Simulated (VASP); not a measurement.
# LuH4 in VASP: further runs, part 2 of 2

VASP 6.6.1. Earlier steps stand in the parts before.

### Step 3. Single point, PBE

The input, INCAR:

```
SYSTEM = LuH4
PREC = Accurate
ENCUT = 520
EDIFF = 1E-6
ISMEAR = 0
SIGMA = 0.1
LREAL = .False.
LASPH = .True.
NELM = 100
ALGO = Normal
ISIF = 2
LWAVE = .False.
LCHARG = .False.
GGA = PE
NBANDS = 22
```

The input, KPOINTS:

```
Automatic mesh
0
Gamma
  12 12 12
  0 0 0
```

The input, POSCAR:

```
LuH4
1.0
   -2.3836175298      2.3836175298      2.3836175298
    2.3836175298     -2.3836175298      2.3836175298
    2.3836175298      2.3836175298     -2.3836175298
Lu H
1 4
Direct
    0.0000000000      0.0000000000      0.0000000000
    0.5000000000      0.5000000000      0.5000000000
    0.0000000000      0.0000000000      0.5000000000
    0.0000000000      0.5000000000      0.0000000000
    0.5000000000      0.0000000000      0.0000000000
```

Potentials or basis: VASP PAW PBE potentials, release 64 (Lu, H).

The run is started by

```bash
$ cat potpaw_PBE.64/Lu/POTCAR potpaw_PBE.64/H/POTCAR > POTCAR
$ mpirun -np 1 vasp_std > vasp.out
```

OUTCAR:

```text
SYSTEM = LuH4
   PREC = Accurate
   ENCUT = 520
   EDIFF = 1E-6
   ISMEAR = 0
   LREAL = .False.
   LASPH = .True.
   NELM = 100
   ISIF = 2
   GGA = PE

 ion  position               nearest neighbor table
   1  0.000  0.000  0.000-   2 2.06   3 2.06   4 2.06   5 2.06   3 2.06   4 2.06   5 2.06   2 2.06

   2  0.500  0.500  0.500-   1 2.06   1 2.06
   3  0.000  0.000  0.500-   1 2.06   1 2.06
   4  0.000  0.500  0.000-   1 2.06   1 2.06
   5  0.500  0.000  0.000-   1 2.06   1 2.06

  LATTYP: Found a body centered cubic cell.
 ALAT       =     4.7672350596

  Lattice vectors:

 A1 = (  -2.3836175298,   2.3836175298,   2.3836175298)
 A2 = (   2.3836175298,  -2.3836175298,   2.3836175298)
 A3 = (   2.3836175298,   2.3836175298,  -2.3836175298)

Analysis of symmetry for initial positions (statically):
=====================================================================
 Subroutine PRICEL returns:
 Original cell was already a primitive cell.

 Routine SETGRP: Setting up the symmetry group for a
 body centered cubic supercell.

 Subroutine GETGRP returns: Found 48 space group operations
 (whereof 48 operations were pure point group operations)
 out of a pool of 48 trial point group operations.

The static configuration has the point symmetry O_h .

Analysis of symmetry for dynamics (positions and initial velocities):
=====================================================================
 Subroutine PRICEL returns:
 Original cell was already a primitive cell.

 Routine SETGRP: Setting up the symmetry group for a
 body centered cubic supercell.

 Subroutine GETGRP returns: Found 48 space group operations
 (whereof 48 operations were pure point group operations)
 out of a pool of 48 trial point group operations.

The dynamic configuration has the point symmetry O_h .

 Subroutine INISYM returns: Found 48 space group operations
 (whereof 48 operations are pure point group operations),
 and found     1 'primitive' translations

----------------------------------------------------------------------------------------

                                     Primitive cell

  volume of cell :      54.1714

  direct lattice vectors                    reciprocal lattice vectors
    -2.383617530  2.383617530  2.383617530     0.000000000  0.209765197  0.209765197
     2.383617530 -2.383617530  2.383617530     0.209765197  0.000000000  0.209765197
     2.383617530  2.383617530 -2.383617530     0.209765197  0.209765197  0.000000000

  length of vectors
     4.128546667  4.128546667  4.128546667     0.296652786  0.296652786  0.296652786

  position of ions in fractional coordinates (direct lattice)
     0.000000000  0.000000000  0.000000000
     0.500000000  0.500000000  0.500000000
     0.000000000  0.000000000  0.500000000
     0.000000000  0.500000000  0.000000000
     0.500000000  0.000000000  0.000000000

  ion indices of the primitive-cell ions
   primitive index   ion index
                 1           1
                 2           2
                 3           3
                 4           4
                 5           5

----------------------------------------------------------------------------------------

 KPOINTS: Automatic mesh
[... 23 lines left out ...]
 Following reciprocal coordinates:
            Coordinates               Weight
  0.000000  0.000000  0.000000      1.000000
  0.083333  0.000000  0.000000     12.000000
  0.166667  0.000000  0.000000     12.000000
  0.250000  0.000000  0.000000     12.000000
  0.333333  0.000000  0.000000     12.000000
  0.416667  0.000000  0.000000     12.000000
[... 16 lines left out ...]
  0.333333  0.083333  0.083333     24.000000
  0.416667  0.083333  0.083333     12.000000
 [... further k-points ...]
   k-points           NKPTS =     72   k-points in BZ     NKDIM =     72   number of bands    NBANDS=     22
   number of dos      NEDOS =    301   number of ions     NIONS =      5
   total plane-waves  NPLWV =  32768
   dimension x,y,z NGX =    32 NGY =   32 NGZ =   32
   dimension x,y,z NGXF=    64 NGYF=   64 NGZF=   64
   ions per type =               1   4
   NGX,Y,Z   is equivalent  to a cutoff of  12.89, 12.89, 12.89 a.u.
   NGXF,Y,Z  is equivalent  to a cutoff of  25.77, 25.77, 25.77 a.u.
 SYSTEM =  LuH4
   PREC   = accura    normal or accurate (medium, high low for compatibility)
   ISTART =      0    job   : 0-new  1-cont  2-samecut
   ICHARG =      2    charge: 1-file 2-atom 10-const
   ISPIN  =      1    spin polarized calculation?
   LNONCOLLINEAR =      F non collinear calculations
   LSORBIT =      F    spin-orbit coupling
   LASPH  =      T    aspherical Exc in radial PAW
   ENCUT  =  520.0 eV  38.22 Ry    6.18 a.u.   7.68  7.68  7.68*2*pi/ulx,y,z
   NELM   =    100;   NELMIN=  2; NELMDL= -5     # of ELM steps
   EDIFF  = 0.1E-05   stopping-criterion for ELM
   LREAL  =      F    real-space projection
   EDIFFG = 0.1E-04   stopping-criterion for IOM
   NSW    =      0    number of steps for IOM
   IBRION =     -1    ionic relax: 0-MD 1-quasi-New 2-CG
   NFREE  =      0    steps in history (QN), initial steepest desc. (CG)
   ISIF   =      2    stress and relaxation
   ISYM   =      2    0-nonsym 1-usesym 2-fastsym
   POTIM  = 0.5000    time-step for ionic-motion
   TEBEG  =    0.0;   TEEND  =   0.0 temperature during run
   PSTRESS=    0.0 pullay stress
   NELECT =      29.0000    total number of electrons
   NUPDOWN=      -1.0000    fix difference up-down
   EMIN   =  10.00;   EMAX   =-10.00  energy-range for DOS
   EFERMI =   0.00;   METHOD = LEGACY
   ISMEAR =     0;   SIGMA  =   0.10  broadening in eV -4-tet -1-fermi 0-gaus
   EFERMI_NEDOS =   21; number of points for ismear=-14 and -15
   IALGO  =     38    algorithm
   IMIX   =      4    mixing-type and parameters
     AMIX     =   0.40;   BMIX     =  1.00
     AMIX_MAG =   1.60;   BMIX_MAG =  1.00
  volume/ion in A,a.u.               =      10.83        73.11
  Fermi-wavevector in a.u.,A,eV,Ry     =   1.329283  2.511981 24.041419  1.766994
  Thomas-Fermi vector in A             =   2.458457
   LORBIT       =      0    0 simple, 1 ext, 2 COOP (PROOUT), +10 PAW based schemes
   GGA     = PE    functional components
   LHFCALC =     F    Hartree Fock is set to
   AEXX    =    0.0000 exact exchange contribution
   IVDW    =     0    specifies the selected vdW correction
   LEPSILON=     F    determine dielectric tensor
   LRPA    =     F    only Hartree local field effects (RPA)
 non-spin polarized calculation
 Gauss-broadening in eV      SIGMA  =   0.10
  energy-cutoff  :      520.00
  volume of cell :       54.17
 maximum number of plane-waves:      1484
   NGX = 15   NGY = 15   NGZ = 15

 number of electron      29.0000009 magnetization

 Free energy of the ion-electron system (eV)
  ---------------------------------------------------
  ext. energy  EPLUGINS =         0.00000000
  ---------------------------------------------------
  free energy    TOTEN  =       -17.37368075 eV

  energy without entropy =      -17.36797848  energy(sigma->0) =      -17.37082961

 E-fermi :  -1.1509     XC(G=0):  -9.0474

 val. band max:       -1.1799426089   @ k =  -0.2500   0.3333   0.1667
 cond. band min:      -1.1328708785   @ k =   0.4167   0.0833   0.0833
 fundamental gap:      0.0470717305
 Fermi energy:        -1.1508611779

 k-point     1 :       0.0000    0.0000    0.0000
  band No.  band energies     occupation
      1     -55.9298      2.00000
      2     -26.5575      2.00000
      3     -26.5575      2.00000
      4     -26.5575      2.00000
      5      -7.4983      2.00000
      6      -4.7812      2.00000
[... 589 lines left out ...]
     21       8.4891      0.00000
     22      10.5959      0.00000

 [... further k-points ...]

------------------------ aborting loop because EDIFF is reached ----------------------------------------

  FORCE on cell =-STRESS in cart. coord.  units (eV):
  Direction    XX          YY          ZZ          XY          YZ          ZX
  --------------------------------------------------------------------------------------
  -------------------------------------------------------------------------------------
  Total        0.0534966      0.0534966      0.0534966      0.0000000     -0.0000000     -0.0000000
  in kB        1.5822207      1.5822207      1.5822207      0.0000000     -0.0000000     -0.0000000
  external PRESSURE =       1.5822207 kB  Pullay stress =       0.0000000 kB

 VOLUME and BASIS-vectors are now :
 -----------------------------------------------------------------------------
  energy-cutoff  :      520.00
  volume of cell :       54.17
      direct lattice vectors                 reciprocal lattice vectors
    -2.383617530  2.383617530  2.383617530     0.000000000  0.209765197  0.209765197
     2.383617530 -2.383617530  2.383617530     0.209765197  0.000000000  0.209765197
     2.383617530  2.383617530 -2.383617530     0.209765197  0.209765197  0.000000000

 POSITION                                       TOTAL-FORCE (eV/Angst)
 -----------------------------------------------------------------------------------
      0.00000      0.00000      0.00000         0.000000     -0.000000     -0.000000
      1.19181      1.19181      1.19181         0.000000     -0.000000      0.000000
      1.19181      1.19181     -1.19181        -0.000000      0.000000     -0.000000
      1.19181     -1.19181      1.19181        -0.000000      0.000000      0.000000
     -1.19181      1.19181      1.19181         0.000000     -0.000000      0.000000
 -----------------------------------------------------------------------------------
    total drift:                                0.000000      0.000000      0.000000

  FREE ENERGIE OF THE ION-ELECTRON SYSTEM (eV)
  ---------------------------------------------------
  free  energy   TOTEN  =       -17.3736807493 eV

  energy  without entropy=      -17.3679784796  energy(sigma->0) =      -17.37082961
```

OSZICAR:

```text
N       E                     dE             d eps       ncg     rms          rms(c)
DAV:   1     0.123623668605E+03    0.12362E+03   -0.11578E+04  4248   0.397E+03
DAV:   2    -0.737419616979E+01   -0.13100E+03   -0.12563E+03  3624   0.454E+02
DAV:   3    -0.178341495066E+02   -0.10460E+02   -0.10352E+02  3738   0.823E+01
DAV:   4    -0.182765968631E+02   -0.44245E+00   -0.44128E+00  4346   0.147E+01
DAV:   5    -0.182868923627E+02   -0.10295E-01   -0.10293E-01  4082   0.227E+00    0.785E+00
DAV:   6    -0.175472604833E+02    0.73963E+00   -0.16401E+00  5234   0.608E+01    0.369E+00
DAV:   7    -0.173698634510E+02    0.17740E+00   -0.60434E-01  4574   0.143E+01    0.131E+00
DAV:   8    -0.173673143718E+02    0.25491E-02   -0.97421E-02  5040   0.261E+00    0.378E-01
DAV:   9    -0.173736585070E+02   -0.63441E-02   -0.16278E-02  4972   0.320E+00    0.205E-01
DAV:  10    -0.173735728894E+02    0.85618E-04   -0.76005E-03  4920   0.226E+00    0.291E-02
DAV:  11    -0.173736813964E+02   -0.10851E-03   -0.93714E-04  3772   0.189E-01    0.188E-02
DAV:  12    -0.173736781268E+02    0.32696E-05   -0.50882E-05  5034   0.216E-01    0.736E-03
DAV:  13    -0.173736794539E+02   -0.13270E-05   -0.13464E-05  5152   0.592E-02    0.687E-03
DAV:  14    -0.173736806375E+02   -0.11836E-05   -0.55569E-06  3910   0.296E-02    0.248E-03
DAV:  15    -0.173736807493E+02   -0.11188E-06   -0.24531E-07  2568   0.990E-03
   1 F= -.17373681E+02 E0= -.17370830E+02  d E =-.570227E-02
```

stdout:

```text
POSCAR found type information on POSCAR LuH
 POSCAR found :  2 types and       5 ions
 scaLAPACK will be used
 LDA part: xc-table for (Slater+PW92), standard interpolation
 POSCAR, INCAR and KPOINTS ok, starting setup
 FFT: planning ... GRIDC
 FFT: planning ... GRID_SOFT
 FFT: planning ... GRID
 WAVECAR not read
 entering main loop
```

Run time: 62 s. Hardware: 1 thread of Intel Xeon Platinum 8124M at 3.00GHz (Skylake/Cascade Lake), shared host; peak memory 0.24 GiB.

What came out:

- Free energy: -17.3737 eV
- Pressure: 0.2 GPa
- Band gap on the k mesh: zero (an odd number of electrons rules out a gap without spin polarisation)

Caveat: spin-orbit coupling is left out, which moves the levels of the heavy elements; an odd number of electrons without spin polarisation forces a metal; a magnetic or distorted state may lie lower.

### Step 4. Relaxation of cell and atoms, PBE

The input, INCAR:

```
  PREC = Accurate
  ENCUT = 600
  EDIFF = 1E-6
  ISMEAR = 0
  SIGMA = 0.1
  LREAL = F
  LASPH = T
  NELM = 60
  ALGO = Normal
  ISIF = 3
  LWAVE = F
  LCHARG = F
  GGA = PE
  IBRION = 2
  NSW = 100
  EDIFFG = -0.01
```

The input, KPOINTS:

```
regular mesh
0
Gamma
  12 12 12
```

Changes to POSCAR since step 3:

```diff
@@ -2,5 +2,5 @@
 1.0
-   -2.3836175298      2.3836175298      2.3836175298
-    2.3836175298     -2.3836175298      2.3836175298
-    2.3836175298      2.3836175298     -2.3836175298
+   -2.3824462865      2.3824462865      2.3824462865
+    2.3824462865     -2.3824462865      2.3824462865
+    2.3824462865      2.3824462865     -2.3824462865
 Lu H
```

The run is started by

```bash
$ cat potpaw_PBE.64/Lu/POTCAR potpaw_PBE.64/H/POTCAR > POTCAR
$ mpirun -np 1 vasp_std > vasp.out
```

It took 2.9 min on 1 thread of Intel Xeon Platinum 8124M at 3.00GHz (Skylake/Cascade Lake), shared host; peak memory 0.28 GiB.

Results (log left out):

```
Free energy                           : -17.3758 eV
Relaxed volume                        : 10.89 Å³/atom
Relaxed cell                          : a = 4.135 Å, b = 4.135 Å, c = 4.135 Å, α = 109.47°, β = 109.47°, γ = 109.47°
Space group after relaxing (to 0.1 Å) : Im-3m (No. 229)
Energy gained by relaxing             : 0.1 meV/atom
Ionic steps                           : 3
Pressure after relaxing               : 0.0 GPa
Band gap on the k mesh                : zero (an odd number of electrons rules out a gap without spin polarisation)
```

Step by step:
```tsv
step	energy change (eV)	largest force (eV/Å)	pressure (GPa)	volume (Å³)
1	0.0000	0.0000	0.30	54.09
2	-0.0003	0.0000	0.21	54.25
3	-0.0004	0.0000	0.05	54.43
```

Final structure:
```
Lu H
1.0
    -2.38743    2.38743    2.38743
     2.38743   -2.38743    2.38743
     2.38743    2.38743   -2.38743
Lu H
1 4
Direct
  0.00000 0.00000 0.00000
  0.50000 0.50000 0.50000
  0.00000 0.00000 0.50000
  0.00000 0.50000 0.00000
  0.50000 0.00000 0.00000
```

Levels at points of the mesh, in eV from the Fermi level:
```tsv
k point	band 11	band 12	band 13	band 14	band 15	band 16	band 17	band 18
(0.00, 0.00, 0.00)	-3.62	-3.62	-1.59	-1.59	-1.59	5.20	5.20	9.65
(0.50, 0.00, 0.00)	-3.62	-3.62	-2.47	-2.11	0.63	4.01	5.21	5.42
(0.50, 0.50, 0.50)	-3.61	-1.46	-1.46	-1.46	1.64	1.64	2.95	4.73
```

Caveat: spin-orbit coupling is left out, which moves the levels of the heavy elements; an odd number of electrons without spin polarisation forces a metal; a magnetic or distorted state may lie lower.

### Step 5. The runs side by side

| task | cell | k mesh | cutoff (eV) | gap on the mesh (eV) | pressure (GPa) |
| --- | --- | --- | --- | --- | --- |
| single point | a = 4.127 Å, angles 109.5°, 5 atoms, atomic positions A | 6 × 6 × 6 | 520 | none | 0.4 |
| single point | a = 4.129 Å, angles 109.5°, 5 atoms, atomic positions B | 12 × 12 × 12 | 520 | none | 0.2 |
| relaxation of cell and atoms | relaxed from a = 4.127 Å, angles 109.5°, 5 atoms, atomic positions B | 12 × 12 × 12 | 600 | none | 0.0 |

Alike in all rows: level PBE; potentials or basis VASP PAW PBE potentials, release 64 (Lu, H); no spin polarisation; smearing gaussian 0.1 eV.

Caveats: spin-orbit coupling is left out, which moves the levels of the heavy elements; an odd number of electrons without spin polarisation forces a metal; a magnetic or distorted state may lie lower.

Total energies depend on the potentials used, so only differences within one code and one set of settings carry meaning.

The gap in the log of VASP goes by the Fermi energy; the results here count the filled bands.